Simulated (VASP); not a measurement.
Set up this calculation in VASP 6.6.1, as the native input.

* Task: single point
* Functional: PBE
* Potentials or basis: VASP PAW PBE potentials, release 64 (Br)
* Cutoff: 520 eV
* k mesh: 16 × 16 × 16
* Occupations: fermi-dirac, width 0.03 eV
* Spin: no spin polarisation
* Dipole correction: no
* Further INCAR settings: ALGO = Normal; EDIFF = 1e-07; NBANDS = 10

The structure of Br lies in POSCAR:

```
Br
1.0
    0.0000000000      2.3616608179      2.3616608179
    2.3616608179      0.0000000000      2.3616608179
    2.3616608179      2.3616608179      0.0000000000
Br
1
Direct
    0.0000000000      0.0000000000      0.0000000000
```

One way to write it, as run:

INCAR

```
PREC = Accurate ; ENCUT = 520
EDIFF = 1E-7 ; ISMEAR = -1
SIGMA = 0.03 ; LREAL = False
LASPH = True ; NELM = 80
ALGO = Normal ; ISIF = 2
LWAVE = False ; LCHARG = False
GGA = PE ; NBANDS = 10
```

KPOINTS

```
regular mesh
0
Gamma
  16 16 16
```

Potentials or basis: VASP PAW PBE potentials, release 64 (Br).

Command:

```console
$ cat potpaw_PBE.64/Br/POTCAR > POTCAR
$ mpirun -np 1 vasp_std > vasp.out
```

It gave:

| Item | Value |
| --- | --- |
| Pressure | 0.0 GPa |

Caveat: an odd number of electrons without spin polarisation forces a metal; a magnetic or distorted state may lie lower.

It took 21 s on 1 thread of Intel(R) Xeon(R) Platinum 8488C (Sapphire Rapids) (shared host), peak memory 0.17 GiB.
